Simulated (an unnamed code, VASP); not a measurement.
## One calculation of InRu2, two programs

```
In Ru
1.0
     0.00000    3.03250    3.03250
     3.03250    0.00000    3.03250
     3.03250    3.03250    0.00000
In Ru
1 2
Direct
  0.00000 0.00000 0.00000
  0.25000 0.25000 0.25000
  0.50000 0.50000 0.50000
```

Change from the starting cell: species swapped into the Cu2Se type (F-43m, No. 216).

Alike in both runs: task relaxation of cell and atoms; functional PBE; k mesh 14 × 14 × 14; occupations gaussian, width 0.1 eV; no spin polarisation.

|  | VASP | unnamed code |
| --- | --- | --- |
| version | VASP 6.6.1 | unnamed code |
| potentials or method | VASP PAW PBE potentials, release 64 (In_d, Ru_pv) | scalar-relativistic, plane waves, PAW |
| plane-wave cutoff (eV) | 600 | 420 |
| valence electrons in the cell | 41 | 45 |

```tsv
	VASP	unnamed code	unnamed code less VASP
gap on the k mesh at the Fermi level, each at its own relaxed structure (eV)	none	none	-
relaxed volume (Å³/atom)	18.59	18.59	0.000
relaxed length of the cell vector where the two differ most in proportion (Å)	4.289	4.289	0.0000
```

A gap of «none» marks a metal or a gap that the smearing closes. VASP's potentials hold 41 valence electrons a cell and the unnamed code's 45, so a difference there can come from the potentials and not from the codes.

Noted on VASP's run: the relaxation stopped at its first step, so nothing moved.

How long it took:

|  | VASP | unnamed code |
| --- | --- | --- |
| wall time | not given | 32 s |
| run on | 1 core | 1 thread |
| processor | Intel Xeon Platinum 8275CL (Skylake/Cascade Lake) | Arm Neoverse V1 |
| launch command | `mpirun -np 1 vasp_std > vasp.out` | `dft run input.yaml --threads 1 --pin off --max-ram 2560MiB --backend cpu --events-out ev --progress --plain --runs-dir out` |

Each time is that of a single run on a shared host, so it is rough. The unnamed code's time covers its whole relaxation, of 2 steps. The unnamed code was a development build. These times show the scale of the cost.
